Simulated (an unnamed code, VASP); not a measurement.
# Two plane-wave programs on CdF2

```
Cd F
1.0
     0.00000    2.69418    2.69418
     2.69418    0.00000    2.69418
     2.69418    2.69418    0.00000
Cd F
1 2
Direct
  0.00000 0.00000 0.00000
  0.25000 0.25000 0.25000
  0.75000 0.75000 0.75000
```

Alike in both runs: task single point; functional r2SCAN; k mesh 6 × 6 × 6; occupations fermi-dirac, width 0.05 eV; no spin polarisation.

|  | VASP | unnamed code |
| --- | --- | --- |
| version | VASP 6.6.1 | unnamed code |
| potentials or method | VASP PAW PBE potentials, release 64 (Cd, F) | plane waves |
| plane-wave cutoff (eV) | 660 | 500 |
| valence electrons in the cell | 26 | 34 |

|  | VASP | unnamed code | unnamed code less VASP |
| --- | --- | --- | --- |
| gap on the k mesh at the Fermi level (eV) | 3.77 | 3.81 | +0.039 |
| pressure (GPa) | 0.7 | 0.0 | -0.73 |

VASP's potentials were made for PBE, not for r2SCAN. The functional is the same, so the differences come from potentials, cutoffs and numerics. VASP's potentials hold 26 valence electrons a cell and the unnamed code's 34, so a difference there can come from the potentials and not from the codes.

Cost of the runs:

|  | VASP | unnamed code |
| --- | --- | --- |
| wall time | not given | 1.5 s |
| run on | 1 core | 4 threads |
| processor | Intel Xeon 8259CL | Arm Neoverse N1 |
| launch command | `mpirun -np 1 vasp_std > vasp.out` | `dft run input.yaml --threads 4 --pin off --max-ram 3686MiB --backend cpu --events-out ev --progress --plain --runs-dir out` |

Each time is that of a single run on a shared host, so it is rough. A run may also have computed things that aren't shown. The unnamed code was a development build. These times show the scale of the cost.
